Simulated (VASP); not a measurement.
Input of a VASP 6.6.1 run:

The input POSCAR:

```
Mn
1.0
    0.0000000000      1.7558139962      1.7558139962
    1.7558139962      0.0000000000      1.7558139962
    1.7558139962      1.7558139962      0.0000000000
Mn
1
Direct
    0.0000000000      0.0000000000      0.0000000000
```

Contents of INCAR.step1:

```
PREC     = Accurate       # precision mode
ENCUT    = 520            # plane-wave cutoff, eV
EDIFF    = 1E-5           # SCF threshold, eV
ISMEAR   = -1             # smearing method
SIGMA    = 0.1            # smearing width, eV
LREAL    = False          # projectors in reciprocal space
LASPH    = True           # aspherical terms in the spheres
NELM     = 60             # most SCF steps
ALGO     = Normal         # electronic algorithm
ISIF     = 2              # what is computed and relaxed
LWAVE    = True           # write WAVECAR
NBANDS   = 12             # bands
GGA      = PE             # functional
```

INCAR.step2

```
PREC     = Accurate       # precision mode
ENCUT    = 520            # plane-wave cutoff, eV
EDIFF    = 1E-6           # SCF threshold, eV
ISMEAR   = -1             # smearing method
SIGMA    = 0.1            # smearing width, eV
LREAL    = False          # projectors in reciprocal space
LASPH    = True           # aspherical terms in the spheres
NELM     = 60             # most SCF steps
ALGO     = Normal         # electronic algorithm
ISIF     = 2              # what is computed and relaxed
LWAVE    = False          # write WAVECAR
LCHARG   = True           # write CHGCAR
GGA      = PE             # functional
LHFCALC  = True           # exact exchange
HFSCREEN = 0.2079         # screening, 1/A
PRECFOCK = Normal       
LELF     = True           # ELF
LVHAR    = True         
NBANDS   = 12             # bands
ISTART   = 1
```

File KPOINTS:

```
regular mesh
0
Gamma
  6 6 6
```

Potentials or basis: VASP PAW PBE potentials, release 64 (Mn_pv).

Launch:

```bash
$ cat potpaw_PBE.64/Mn_pv/POTCAR > POTCAR
$ cp INCAR.step1 INCAR
$ mpirun -np 1 vasp_std > vasp.out
$ cp INCAR.step2 INCAR
$ mpirun -np 1 vasp_std > vasp.out
```

**Question.** Predict the pressure.

**Answer.** -14.8 GPa.

**Question.** What does it give for the band gap on the k mesh?

**Answer.** Zero (an odd number of electrons rules out a gap without spin polarisation).

Caveat: the k points lie up to 0.52 Å⁻¹ apart, too coarse for converged energies and pressures of a metal; the PAW data sets were made with another functional, which shifts forces and pressure a little; the run has no spin polarisation. Spin polarisation is off, so any magnetic state and its effect on volume and gap are missing.

Cost: the HSE06 single point behind this needed 9.5 min of wall time on one MPI rank of Intel Xeon Platinum 8259CL (Skylake/Cascade Lake). The host was shared, so the time is rough.
